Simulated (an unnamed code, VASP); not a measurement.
# CsBr in VASP and in the unnamed code

```
CELL_PARAMETERS angstrom
0.00000 3.69353 3.69353
3.69353 0.00000 3.69353
3.69353 3.69353 0.00000
ATOMIC_POSITIONS crystal
Cs 0.00000 0.00000 0.00000
Br 0.50000 0.50000 0.50000
```

Change from the starting cell: hydrostatic strain +1.0%.

Alike in both runs: task single point; functional r2SCAN; k mesh 6 × 6 × 6; no spin polarisation.

|  | VASP | unnamed code |
| --- | --- | --- |
| version | VASP 6.6.1 | unnamed code |
| potentials or method | VASP PAW PBE potentials, release 64 (Cs_sv, Br) | plane waves, PAW |
| plane-wave cutoff (eV) | 550 | 500 |
| occupations | gaussian, width 0.01 eV | fixed |
| valence electrons in the cell | 16 | 16 |

```csv
,VASP,unnamed code,unnamed code less VASP
gap on the k mesh at the Fermi level (eV),4.82,4.83,+0.013
pressure (GPa),-0.3,-0.3,-0.02
```

VASP's potentials were made for PBE, not for r2SCAN.

Spin-orbit coupling is off throughout.

Run times:

|  | VASP | unnamed code |
| --- | --- | --- |
| wall time | not given | 18 s |
| run on | 1 core | 2 threads |
| processor | Intel Xeon 8259CL | not recorded |
| launch command | `mpirun -np 1 vasp_std > vasp.out` | `dft run input.yaml --threads 2 --pin off --max-ram 2211MiB --backend cpu --events-out ev --progress --plain --runs-dir out` |

Each time is that of a single run on a host shared with other jobs, which can slow it. A time includes anything else that the run computed. The unnamed code was a development build. These times show the scale of the cost.
